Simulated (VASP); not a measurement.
MgCd3O4, 8 atoms in the cell. The structure is tetragonal, space group P4/mmm (No. 123). The conventional cell has a = 3.309 Å, b = 3.309 Å, c = 9.329 Å, α = 90.00°, β = 90.00°, γ = 90.00°. Within 2.9 Å of Mg (site symmetry 4/mmm) lie 6 O at 2.16 to 2.34 Å. Cd (site symmetry 4/mmm) has 6 O at 2.34 to 2.50 Å within 3.1 Å. Cd (site symmetry 4mm) has 6 O at 2.27 to 2.39 Å within 3.0 Å. Within 2.9 Å of O (site symmetry 4mm) lie 1 Mg at 2.16 Å and 5 Cd at 2.34 to 2.50 Å. O (site symmetry 4/mmm) has 2 Cd at 2.27 Å and 4 Mg at 2.34 Å within 3.0 Å. Within 3.1 Å of O (site symmetry 4/mmm) lie 6 Cd at 2.34 to 2.39 Å. 

| Property | Result |
| --- | --- |
| Program | VASP 6.6.1 |
| Task | single point |
| Functional | PBE |
| Potentials or basis | VASP PAW PBE potentials, release 64 (Mg_sv, Cd_sv_GW, O) |
| Cutoff | 840 eV |
| k mesh | 6 × 6 × 2 |
| Occupations | gaussian, width 0.1 eV |
| Spin | no spin polarisation |
| Dipole correction | no |
| Further INCAR settings | ALGO = Normal; EDIFF = 1e-06; NBANDS = 57 |

Potentials or basis: VASP PAW PBE potentials, release 64 (Mg_sv, Cd_sv_GW, O).

Run with:

```sh
$ cat potpaw_PBE.64/Mg_sv/POTCAR potpaw_PBE.64/Cd_sv_GW/POTCAR potpaw_PBE.64/O/POTCAR > POTCAR
$ mpirun -np 1 vasp_std > vasp.out
```

Hardware: 1 thread of Intel(R) Xeon(R) Platinum 8488C (Sapphire Rapids) (shared host).

Task: How long does it take, and how much memory?

Result: Wall time 6.9 min on 1 thread of Intel(R) Xeon(R) Platinum 8488C (Sapphire Rapids) (shared host), peak memory 0.42 GiB. Counts: scf iterations 16, k points 20.
